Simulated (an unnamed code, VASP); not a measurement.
**Sn3W in VASP and in the unnamed code**

INCAR

```
PREC = Accurate
ENCUT = 600
EDIFF = 1E-6
ISMEAR = 0
SIGMA = 0.1
LREAL = F
LASPH = T
NELM = 60
ALGO = Fast
ISIF = 3
LWAVE = F
LCHARG = F
GGA = PE
IBRION = 2
NSW = 100
EDIFFG = -0.01
```

The input KPOINTS:

```
regular mesh
0
Gamma
  10 10 10
```

File POSCAR:

```
Sn3W
1.0
    4.4989762663      0.0000000000      0.0000000000
    0.0000000000      4.4989762663      0.0000000000
    0.0000000000      0.0000000000      4.4989762663
Sn W
3 1
Direct
    0.0000000000      0.5000000000      0.5000000000
    0.5000000000      0.0000000000      0.5000000000
    0.5000000000      0.5000000000      0.0000000000
    0.0000000000      0.0000000000      0.0000000000
```

Input for the unnamed code:

```yaml
crystal:
  lattice:
    - [4.4989762663, 0.0, 0.0]
    - [0.0, 4.4989762663, 0.0]
    - [0.0, 0.0, 4.4989762663]
  atoms:
    - { symbol: Sn, position: [0.0, 0.5, 0.5] }
    - { symbol: Sn, position: [0.5, 0.0, 0.5] }
    - { symbol: Sn, position: [0.5, 0.5, 0.0] }
    - { symbol: W, position: [0.0, 0.0, 0.0] }
basis:
  ecutwfc: 420
kpoints:
  mp_grid: { grid: [10, 10, 10] }
hamiltonian:
  xc: pbe
scf:
  occupations: { method: gaussian, width: 0.1 }
output:
  forces: true
  stress: true
  eigenvalues: true
relax:
  adjacent_minimum: "off"
  f_tol: 0.01
  max_steps: 80
  cell: { stress_tol: 0.05 }
```

Alike in both runs: task relaxation of cell and atoms; functional PBE; k mesh 10 × 10 × 10; occupations gaussian, width 0.1 eV; no spin polarisation.

|  | VASP | unnamed code |
| --- | --- | --- |
| version | VASP 6.6.1 | unnamed code |
| potentials or method | VASP PAW PBE potentials, release 64 (Sn_d, W_sv) | scalar-relativistic, plane waves, PAW |
| plane-wave cutoff (eV) | 600 | 420 |
| valence electrons in the cell | 56 | 56 |

The unnamed code gave:

| Quantity | Value |
| --- | --- |
| gap on the k mesh at the Fermi level, each at its own relaxed structure (eV) | none |
| relaxed volume (Å³/atom) | 22.30 |
| relaxed length of the cell vector where the two differ most in proportion (Å) | 4.468 |

Task: Estimate VASP's values.

Result: gap on the k mesh at the Fermi level, each at its own relaxed structure (eV): none; relaxed volume (Å³/atom): 22.31; relaxed length of the cell vector where the two differ most in proportion (Å): 4.469.

A gap of «none» marks a metal or a gap that the smearing closes.

Spin-orbit coupling is off throughout.

How long it took:

- unnamed code: 49 s of wall time on 1 thread of an Arm Neoverse V2, started by `dft run input.yaml --threads 1 --pin off --max-ram 2560MiB --backend cpu --events-out ev --progress --plain --runs-dir out`.

Each time is that of a single run on a host shared with other jobs, which can slow it. The unnamed code's time covers its whole relaxation, of 5 steps. The unnamed code was a development build.
